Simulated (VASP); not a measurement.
A run of VASP 6.6.1 is set up as follows.

Contents of INCAR:

```
SYSTEM = TiC
PREC = Accurate
ENCUT = 520
EDIFF = 1E-7
ISMEAR = 0
SIGMA = 0.15
LREAL = .False.
LASPH = .True.
NELM = 100
ALGO = Normal
ISIF = 2
LWAVE = .False.
LCHARG = .False.
GGA = PE
NBANDS = 15
```

File KPOINTS:

```
Automatic mesh
0
Gamma
  24 24 24
  0 0 0
```

The input POSCAR:

```
TiC
1.0
    0.0000000000      2.0447063864      2.1664615241
    2.2882166618      0.0000000000      2.1664615241
    2.2882166618      2.0447063864      0.0000000000
Ti C
1 1
Direct
    0.0000000000      0.0000000000      0.0000000000
    0.5000000000      0.5000000000      0.5000000000
```

Potentials or basis: VASP PAW PBE potentials, release 64 (Ti_sv, C).

Command:

```console
$ cat potpaw_PBE.64/Ti_sv/POTCAR potpaw_PBE.64/C/POTCAR > POTCAR
$ mpirun -np 1 vasp_std > vasp.out
```

Q: Estimate the band gap on the k mesh.

A: Zero (bands 8 and 9 overlap by 2.03 eV).

Q: What does it give for the pressure?

A: 5.5 GPa.

Stress tensor (GPa, compression positive):
```
-15.68   0.00   0.00
  0.00  31.22   0.00
  0.00   0.00   1.10
```

Caveat: the cell differs from its parent crystal (strain +0.0562 x Voigt [1, -1, 0, 0, 0, 0]); the stress differs along the axes, from -16 to 31 GPa.

Timing: the PBE single point behind this (2 atoms in its input) took 14 min on one MPI rank of Intel Xeon 8259CL. The host was shared with other jobs, which can slow a run.
